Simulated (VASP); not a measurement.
A run of VASP 6.6.1:

Contents of POSCAR:

```
CaO
1.0
    0.0000000000      2.3735746124      2.3735746124
    2.3735746124      0.0000000000      2.3735746124
    2.3735746124      2.3735746124      0.0000000000
Ca O
1 1
Direct
    0.0000000000      0.0000000000      0.0000000000
    0.5000000000      0.5000000000      0.5000000000
```

File INCAR.step1:

```
SYSTEM = CaO
PREC = Accurate
ENCUT = 520
EDIFF = 1E-5
ISMEAR = 0
SIGMA = 0.01
LREAL = .False.
LASPH = .True.
NELM = 100
ALGO = Normal
ISIF = 2
LWAVE = .True.
GGA = PE
NBANDS = 15
```

File INCAR.step2:

```
SYSTEM = CaO
PREC = Accurate
ENCUT = 520
EDIFF = 1E-7
ISMEAR = 0
SIGMA = 0.01
LREAL = .False.
LASPH = .True.
NELM = 100
ALGO = Normal
ISIF = 2
LWAVE = .False.
LCHARG = .True.
GGA = PE
LHFCALC = .True.
HFSCREEN = 0.2079
PRECFOCK = Normal
LELF = .True.
LVHAR = .True.
ISTART = 1
NBANDS = 15
```

Contents of KPOINTS:

```
Automatic mesh
0
Gamma
  6 6 6
  0 0 0
```

Potentials or basis: VASP PAW PBE potentials, release 64 (Ca_sv, O).

Run with:

```bash
$ cat potpaw_PBE.64/Ca_sv/POTCAR potpaw_PBE.64/O/POTCAR > POTCAR
$ cp INCAR.step1 INCAR
$ mpirun -np 1 vasp_std > vasp.out
$ cp INCAR.step2 INCAR
$ mpirun -np 1 vasp_std > vasp.out
```

Hardware: 1 thread of Intel(R) Xeon(R) Platinum 8259CL CPU @ 2.50GHz (Skylake/Cascade Lake), on a shared host.

Question: Estimate the wall time of this run.

Answer: It took 28 min on 1 thread of Intel(R) Xeon(R) Platinum 8259CL CPU @ 2.50GHz (Skylake/Cascade Lake), with other jobs on the host, peak memory 0.27 GiB. Counts: k points 16.
